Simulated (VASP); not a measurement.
Here is a VASP 6.6.1 calculation.

INCAR

```
SYSTEM = Ga2O3
PREC = Accurate ; ENCUT = 520
EDIFF = 1E-6 ; ISMEAR = -1
SIGMA = 0.05 ; LREAL = .False.
LASPH = .True. ; NELM = 100
ALGO = Normal ; ISIF = 2
LWAVE = .False. ; LCHARG = .False.
GGA = RP ; NBANDS = 55
```

The input KPOINTS:

```
regular mesh
0
Gamma
  9 9 5
  0 0 0
```

The input POSCAR:

```
Ga2O3
1.0
    6.2974641826     -1.5544410126      0.0143374733
    6.2974641826      1.5544410126      0.0143374733
   -1.4159972703      0.0000000000      5.7573469998
Ga O
4 6
Direct
    0.3417083687      0.3417083687      0.6857020980
    0.6582916313      0.6582916313      0.3142979020
    0.9104703923      0.9104703923      0.2053185707
    0.0895296077      0.0895296077      0.7946814293
    0.5042488692      0.5042488692      0.7429525317
    0.4957511308      0.4957511308      0.2570474683
    0.8260208470      0.8260208470      0.4344552771
    0.1739791530      0.1739791530      0.5655447229
    0.8377002707      0.8377002707      0.8907505943
    0.1622997293      0.1622997293      0.1092494057
```

Potentials or basis: VASP PAW PBE potentials, release 64 (Ga_d, O).

Run with:

```bash
$ cat potpaw_PBE.64/Ga_d/POTCAR potpaw_PBE.64/O/POTCAR > POTCAR
$ mpirun -np 1 vasp_std > vasp.out
```

(1) Estimate the band gap on the k mesh.

(2) What does it give for the pressure?

(3) What does it give for the largest force?

Results:

(1) 1.88 eV (least direct gap 1.90 eV).

(2) 0.4 GPa.

(3) 0.034 eV/Å.

Caveat: the PAW data sets were made with another functional, which shifts forces and pressure a little.

The RPBE single point behind this (10 atoms in its input) needed 21 min on one MPI rank of Intel Xeon Platinum 8488C (Sapphire Rapids). The host was shared, so the time is rough.
